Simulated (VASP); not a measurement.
Here is a VASP 6.6.1 calculation.

INCAR

```
PREC = Accurate
ENCUT = 600
EDIFF = 1E-6
ISMEAR = 0
SIGMA = 0.1
LREAL = F
LASPH = T
NELM = 100
ALGO = Normal
ISIF = 3
LWAVE = F
LCHARG = F
GGA = PS
IBRION = 2
NSW = 100
EDIFFG = -0.05
```

The input KPOINTS:

```
Automatic mesh
0
Gamma
  4 4 4
```

POSCAR

```
MgW
1.0
    4.6800000000      0.0000000000      0.0000000000
    0.0000000000      5.6600000000      0.0000000000
   -0.0283400000      0.0000000000      4.9199200000
Mg W
2 2
Direct
    0.5000000000      0.3200000000      0.7500000000
    0.5000000000      0.6800000000      0.2500000000
    0.0000000000      0.8180000000      0.7500000000
    0.0000000000      0.1820000000      0.2500000000
```

Potentials or basis: VASP PAW PBE potentials, release 64 (Mg, W_sv).

Command:

```console
$ cat potpaw_PBE.64/Mg/POTCAR potpaw_PBE.64/W_sv/POTCAR > POTCAR
$ mpirun -np 1 vasp_std > vasp.out
```

(1) Predict the relaxed volume.

(2) Estimate the relaxed cell.

(3) Estimate the space group after relaxing (to 0.1 Å).

(4) Estimate the band gap on the k mesh.

Results:

(1) 17.37 Å³/atom.

(2) a = 3.766 Å, b = 4.442 Å, c = 4.152 Å, α = 90.00°, β = 89.92°, γ = 90.00°.

(3) Pmma (No. 51).

(4) zero (bands 16 and 17 overlap by 1.45 eV).

Caveat: the volume moved by over 15 % at a fixed basis, so the end points are rough; the PAW data sets were made with another functional, which shifts forces and pressure a little; spin-orbit coupling is left out, which moves the levels of the heavy elements.

Cost: the PBEsol cell relaxation behind this (4 atoms in its input) needed 7.5 min of wall time on one MPI rank of Intel Xeon 6975P-C (Granite Rapids). The host was shared, so the time is rough.
